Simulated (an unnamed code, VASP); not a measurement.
## Si in VASP and in the unnamed code

```
Si
1.0
     1.81424   -4.59374    0.00000
     1.41519    4.45127    0.00000
     0.00000    0.00000   12.57024
Si
12
Cartesian
  1.7173 -2.3964 11.8786
  1.5121 2.2539 0.6917
  1.7173 -2.3964 6.9768
  1.5121 2.2539 5.5934
  1.5863 0.5737 1.9764
  1.6432 -0.7161 10.5939
  1.5863 0.5737 4.3087
  1.6432 -0.7161 8.2615
  1.8027 -4.3324 11.4298
  1.4267 4.1899 1.1404
  1.8027 -4.3324 7.4256
  1.4267 4.1899 5.1447
```

Change from the starting cell: engineering shear strain xy -0.0750, equal normal strain along x and y -0.1500.

Alike in both runs: task single point; functional LDA; k mesh 10 × 10 × 4; occupations gaussian, width 0.03 eV; no spin polarisation.

```csv
,VASP,unnamed code
version,VASP 6.6.1,unnamed code
potentials or method,"VASP PAW LDA potentials, release 64 (Si), cutoff 520 eV","scalar-relativistic, plane waves, PAW"
valence electrons in the cell,48,48
```

```tsv
	VASP	unnamed code	unnamed code less VASP
gap on the k mesh at the Fermi level (eV)	none	none	-
pressure (GPa)	59.8	59.8	0.00
traceless stress, the component that is largest in VASP (GPa)	-28.16	-28.24	-0.072
rms of the force components (eV/Å)	2.531	2.537	+0.0065
```

LDA's correlation is that of Perdew and Zunger in VASP and of Perdew and Wang (1992) in the unnamed code. Atom by atom the forces differ by 0.011 eV/Å (rms over components). A gap of «none» marks a metal or a gap that the smearing closes. Both programs put the cell under a high pressure, so it lies far from rest at this level.

Run times:

|  | VASP | unnamed code |
| --- | --- | --- |
| wall time | not given | 17 s |
| run on | 1 core | 4 threads |
| processor | AMD EPYC 9R45 (Zen 5) | Arm Neoverse V2 |
| launch command | `mpirun -np 1 vasp_std > vasp.out` | `dft run input.yaml --threads 4 --pin off --max-ram 8192MiB --backend cpu --events-out ev --progress --plain --runs-dir out` |

Each time is that of a single run on a host shared with other jobs, which can slow it. A run may also have computed things that aren't shown. The unnamed code was a development build.
